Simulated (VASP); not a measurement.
# Mg2BeS3: single point with PBE

The system is Mg2BeS3.

```
Mg Be S
1.0
     5.17213    0.00000    0.00000
    -2.58607    4.47920    0.00000
     0.00000    0.00000    7.95575
Mg Be S
2 1 3
Cartesian
  0.0000 0.0000 6.5116
  0.0000 0.0000 1.4441
  0.0000 0.0000 3.9779
  2.5861 0.0000 0.0000
  -1.2930 2.2396 0.0000
  1.2930 2.2396 0.0000
```

The cell was generated, and may not be a known phase.

```yaml
Program: VASP 6.6.1
Task: single point
Functional: PBE
Potentials_or_basis: VASP PAW PBE potentials, release 64 (Mg, Be, S)
Cutoff: 600 eV
k_mesh: 3 × 3 × 2
Occupations: gaussian, width 0.15 eV
Spin: no spin polarisation
```

* Pressure: 0.6 GPa
* Largest force: 0.004 eV/Å
* Band gap on the k mesh: zero (bands 12 and 13 overlap by 0.62 eV)

Forces in eV/Å, atoms in the order of the input:
```
Mg   0.000  0.000 -0.004
Mg   0.000  0.000  0.004
Be   0.000  0.000  0.000
S    0.000  0.000  0.000
S    0.000  0.000  0.000
S    0.000  0.000  0.000
```

Stress tensor (GPa, compression positive):
```
0.71 0.00 0.00
0.00 0.71 0.00
0.00 0.00 0.34
```

Levels at points of the mesh, in eV from the Fermi level:
```tsv
k point	band 9	band 10	band 11	band 12	band 13	band 14	band 15	band 16
(0.00, 0.00, 0.00)	-0.90	-0.90	-0.49	-0.04	2.16	2.60	2.60	3.49
(0.00, 0.00, 0.50)	-1.60	-0.90	-0.90	0.52	2.16	2.37	2.37	3.46
```

Wall time 70 s on 1 thread of Intel Xeon 8481C, on a shared host, peak memory 0.33 GiB.

Caveat: the k points lie up to 0.47 Å⁻¹ apart, too coarse for converged energies and pressures of a metal; semilocal functionals underestimate gaps, and a narrow one can read as zero.
